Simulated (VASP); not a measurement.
# CdS (F-43m) in VASP: vibrations by perturbation theory with PBE

Aim: the vibrations by perturbation theory of CdS with PBE.

All numbers are computed with VASP 6.6.1; they aren't measurements. Logs are shortened: lines on timing, memory, paths and dates and some standing lists are left out, and cuts for length are marked.

## (1) The cell of the first run

The structure is cubic, space group F-43m (No. 216). The conventional cell has a = 5.927 Å, b = 5.927 Å, c = 5.927 Å, α = 90.00°, β = 90.00°, γ = 90.00°. Cd (site symmetry -43m) has 4 S at 2.57 Å within 3.4 Å. S (site symmetry -43m) has 4 Cd at 2.57 Å within 3.4 Å.

## (2) Vibrations by perturbation theory, PBE

Contents of INCAR:

```
SYSTEM = CdS
PREC = Accurate
ENCUT = 500
EDIFF = 1E-8
ISMEAR = 0
SIGMA = 0.01
LREAL = .FALSE.
LASPH = .TRUE.
NELM = 120
ALGO = Normal
ISIF = 2
LWAVE = .FALSE.
LCHARG = .FALSE.
GGA = PE
IBRION = 8
NSW = 1
LEPSILON = .TRUE.
GGA_COMPAT = .FALSE.
```

Contents of KPOINTS:

```
Automatic mesh
0
G
  8 8 8
  0 0 0
```

Contents of POSCAR:

```
CdS
1.0
    0.0000000000      2.9633438497      2.9633438497
    2.9633438497      0.0000000000      2.9633438497
    2.9633438497      2.9633438497      0.0000000000
Cd S
1 1
Direct
    0.0000000000      0.0000000000      0.0000000000
    0.7500000000      0.7500000000      0.7500000000
```

Potentials or basis: VASP PAW PBE potentials, release 64 (Cd, S).

The run is started by

```
cat potpaw_PBE.64/Cd/POTCAR potpaw_PBE.64/S/POTCAR > POTCAR
mpirun -np 1 vasp_std > vasp.out
```

OUTCAR:

```text
SYSTEM = CdS
   PREC = Accurate
   ENCUT = 500
   EDIFF = 1E-8
   ISMEAR = 0
   LREAL = .FALSE.
   LASPH = .TRUE.
   NELM = 120
   ISIF = 2
   GGA = PE
   IBRION = 8
   NSW = 1
   LEPSILON = .TRUE.

 ion  position               nearest neighbor table
   1  0.000  0.000  0.000-   2 2.57   2 2.57   2 2.57   2 2.57
   2  0.750  0.750  0.750-   1 2.57   1 2.57   1 2.57   1 2.57

  LATTYP: Found a face centered cubic cell.
 ALAT       =     5.9266876994

  Lattice vectors:

 A1 = (   0.0000000000,   2.9633438497,   2.9633438497)
 A2 = (   2.9633438497,   0.0000000000,   2.9633438497)
 A3 = (   2.9633438497,   2.9633438497,   0.0000000000)

Analysis of symmetry for initial positions (statically):
=====================================================================
 Subroutine PRICEL returns:
 Original cell was already a primitive cell.

 Routine SETGRP: Setting up the symmetry group for a
 face centered cubic supercell.

 Subroutine GETGRP returns: Found 24 space group operations
 (whereof 24 operations were pure point group operations)
 out of a pool of 48 trial point group operations.

The static configuration has the point symmetry T_d .

Analysis of symmetry for dynamics (positions and initial velocities):
=====================================================================
 Subroutine PRICEL returns:
 Original cell was already a primitive cell.

 Routine SETGRP: Setting up the symmetry group for a
 face centered cubic supercell.

 Subroutine GETGRP returns: Found 24 space group operations
 (whereof 24 operations were pure point group operations)
 out of a pool of 48 trial point group operations.

The dynamic configuration has the point symmetry T_d .

 Subroutine INISYM returns: Found 24 space group operations
 (whereof 24 operations are pure point group operations),
 and found     1 'primitive' translations

----------------------------------------------------------------------------------------

                                     Primitive cell

  volume of cell :      52.0447

  direct lattice vectors                    reciprocal lattice vectors
     0.000000000  2.963343850  2.963343850    -0.168728310  0.168728310  0.168728310
     2.963343850  0.000000000  2.963343850     0.168728310 -0.168728310  0.168728310
     2.963343850  2.963343850  0.000000000     0.168728310  0.168728310 -0.168728310

  length of vectors
     4.190801062  4.190801062  4.190801062     0.292246006  0.292246006  0.292246006

  position of ions in fractional coordinates (direct lattice)
     0.000000000  0.000000000  0.000000000
     0.750000000  0.750000000  0.750000000

  ion indices of the primitive-cell ions
   primitive index   ion index
                 1           1
                 2           2

----------------------------------------------------------------------------------------

 KPOINTS: Automatic mesh

Automatic generation of k-mesh.
 Grid dimensions read from file:
 generate k-points for:    8    8    8

 Generating k-lattice:

  Cartesian coordinates                     Fractional coordinates (reciprocal lattice)
[... 531 lines left out ...]

 Free energy of the ion-electron system (eV)
  ---------------------------------------------------
  ---------------------------------------------------
  free energy    TOTEN  =        -0.88440607 eV

  energy without entropy =       -0.88440607

------------------------ aborting loop because EDIFF is reached ----------------------------------------

--------------------------------------- Ionic step        2  -------------------------------------------

------------------------ aborting loop because EDIFF is reached ----------------------------------------

--------------------------------------- Ionic step        3  -------------------------------------------

------------------------ aborting loop because EDIFF is reached ----------------------------------------

 PIEZOELECTRIC TENSOR FIELD DIRECTION 3  (e Angst)
 -----------------------------------------------------------------------------
    -0.00113  2.11524  0.00000           ( -0.00000 -0.02969  0.00000)
     2.11524 -0.00113  0.00000           ( -0.02969 -0.00000  0.00000)
     0.00000  0.00000  0.00028           (  0.00000  0.00000 -0.00000)

 PIEZOELECTRIC TENSOR FIELD DIRECTION 3  (C/m^2)
 -----------------------------------------------------------------------------
    -0.00035  0.65117  0.00000
     0.65117 -0.00035  0.00000
     0.00000  0.00000  0.00009

--------------------------------------- Ionic step        4  -------------------------------------------

------------------------ aborting loop because EDIFF is reached ----------------------------------------

[... ionic steps 5 to 6 ...]

--------------------------------------- Ionic step        7  -------------------------------------------

 Free energy of the ion-electron system (eV)
  ---------------------------------------------------
  ---------------------------------------------------
  free energy    TOTEN  =        -0.10791934 eV

  energy without entropy =       -0.10791934

------------------------ aborting loop because EDIFF is reached ----------------------------------------

 INTERNAL STRAIN TENSOR  FOR ION    2  DIRECTION 1   (eV/Angst):
 -----------------------------------------------------------------------------
    -0.00291  0.00000  0.00000
     0.00000  0.00460  5.33921
     0.00000  5.33921  0.00460

 MACROSCOPIC STATIC DIELECTRIC TENSOR (including local field effects in DFT)
 ------------------------------------------------------
           6.696199     0.000000     0.000000
           0.000000     6.696199     0.000000
          -0.000000    -0.000000     6.696199
 ------------------------------------------------------

 PIEZOELECTRIC TENSOR (including local field effects)  for field in x, y, z        (e  Angst)
          XX          YY          ZZ          XY          YZ          ZX
  --------------------------------------------------------------------------------
  x    -0.00000     0.00000    -0.00000     0.00000     2.12895     0.00000
  y     0.00000     0.00000    -0.00000     0.00000    -0.00000     2.12895
  z     0.00000     0.00000     0.00000     2.12895     0.00000     0.00000

 PIEZOELECTRIC TENSOR (including local field effects)  for field in x, y, z        (C/m^2)
          XX          YY          ZZ          XY          YZ          ZX
  --------------------------------------------------------------------------------
  x    -0.00000     0.00000    -0.00000     0.00000     0.65539     0.00000
  y     0.00000     0.00000    -0.00000     0.00000    -0.00000     0.65539
  z     0.00000     0.00000     0.00000     0.65539     0.00000     0.00000

 BORN EFFECTIVE CHARGES (including local field effects) (in |e|, cummulative output)
 ---------------------------------------------------------------------------------
 ion    1
    1     2.26395    -0.00000     0.00000
    2     0.00000     2.26395     0.00000
    3     0.00000     0.00000     2.26395
 ion    2
    1    -2.26395     0.00000    -0.00000
    2    -0.00000    -2.26395    -0.00000
    3    -0.00000    -0.00000    -2.26395

 INTERNAL STRAIN TENSOR FOR ION    2 for displacements in x,y,z  (eV/Angst):
          X           Y           Z          XY          YZ          ZX
  --------------------------------------------------------------------------------
  x     0.00000     0.00000     0.00000     0.00000     5.33921     0.00000
  y     0.00000     0.00000     0.00000     0.00000     0.00000     5.33921
  z     0.00000     0.00000     0.00000     5.33921     0.00000     0.00000

 SECOND DERIVATIVES (NOT SYMMETRIZED)
 ------------------------------------
               1X          1Y          1Z          2X          2Y          2Z
  1X    -4.411115    0.000000    0.000000    4.411115    0.000000    0.000000
  1Y     0.000000   -4.411115    0.000000    0.000000    4.411115    0.000000
  1Z     0.000000    0.000000   -4.411115    0.000000    0.000000    4.411115
  2X     4.394401    0.000000    0.000000   -4.394401    0.000000    0.000000
  2Y     0.000000    4.394401    0.000000    0.000000   -4.394401    0.000000
  2Z     0.000000    0.000000    4.394401    0.000000    0.000000   -4.394401

 Eigenvectors and eigenvalues of the dynamical matrix
 ----------------------------------------------------

   1 f  =    6.563818 THz    41.241683 2PiTHz  218.945390 cm-1    27.145756 meV
             X         Y         Z           dx          dy          dz
      0.000000  0.000000  0.000000     0.093832    0.462382    0.000000
      4.445016  4.445016  4.445016    -0.175351   -0.864089    0.000000
[... 21 lines left out ...]
   6 f/i=    0.005183 THz     0.032565 2PiTHz    0.172880 cm-1     0.021434 meV
             X         Y         Z           dx          dy          dz
      0.000000  0.000000  0.000000    -0.039894   -0.185557   -0.861031
      4.445016  4.445016  4.445016    -0.021348   -0.099293   -0.460746

--------------------------------------------------------------------------------------------------------

 MACROSCOPIC STATIC DIELECTRIC TENSOR IONIC CONTRIBUTION
 ------------------------------------------------------
           4.047596    -0.000000     0.000000
          -0.000000     4.047596     0.000000
           0.000000     0.000000     4.047596
 ------------------------------------------------------

 ELASTIC MODULI CONTR FROM IONIC RELAXATION (kBar)
 Direction    XX          YY          ZZ          XY          YZ          ZX
 --------------------------------------------------------------------------------
 XX          -0.0000     -0.0000     -0.0000     -0.0000      0.0000     -0.0000
 YY          -0.0000     -0.0000     -0.0000     -0.0000     -0.0000      0.0000
 ZZ          -0.0000     -0.0000     -0.0000      0.0000     -0.0000     -0.0000
 XY          -0.0000     -0.0000      0.0000   -203.1168      0.0000      0.0000
 YZ           0.0000     -0.0000     -0.0000      0.0000   -203.1168      0.0000
 ZX          -0.0000      0.0000     -0.0000      0.0000      0.0000   -203.1168
 --------------------------------------------------------------------------------

 PIEZOELECTRIC TENSOR IONIC CONTR  for field in x, y, z        (C/m^2)
          XX          YY          ZZ          XY          YZ          ZX
  --------------------------------------------------------------------------------
  x    -0.00000    -0.00000    -0.00000    -0.00000    -0.85319     0.00000
  y    -0.00000    -0.00000    -0.00000    -0.00000    -0.00000    -0.85319
  z    -0.00000    -0.00000    -0.00000    -0.85319    -0.00000    -0.00000
```

Wall time 3.8 min (1 thread of Intel Xeon 8481C, shared host); peak memory 0.32 GiB.

What came out:

```yaml
Electronic_dielectric_tensor_diagonal: 6.70
Born_charges_mean_of_the_diagonal: Cd +2.26; S -2.26 e
Highest_phonon_frequency_at_Γ_LO-TO_splitting_left_out: 219 cm⁻¹
```

Phonon frequencies in cm⁻¹ (negative: imaginary):
```tsv
q point	frequencies
(0.000, 0.000, 0.000)	0 0 0 219 219 219
```

Electronic dielectric tensor:
```
6.70 0.00 0.00
0.00 6.70 0.00
0.00 0.00 6.70
```

Born effective charge tensors (e):
atom 1, Cd
```
2.26 0.00 0.00
0.00 2.26 0.00
0.00 0.00 2.26
```
atom 2, S
```
-2.26  0.00  0.00
 0.00 -2.26  0.00
 0.00  0.00 -2.26
```
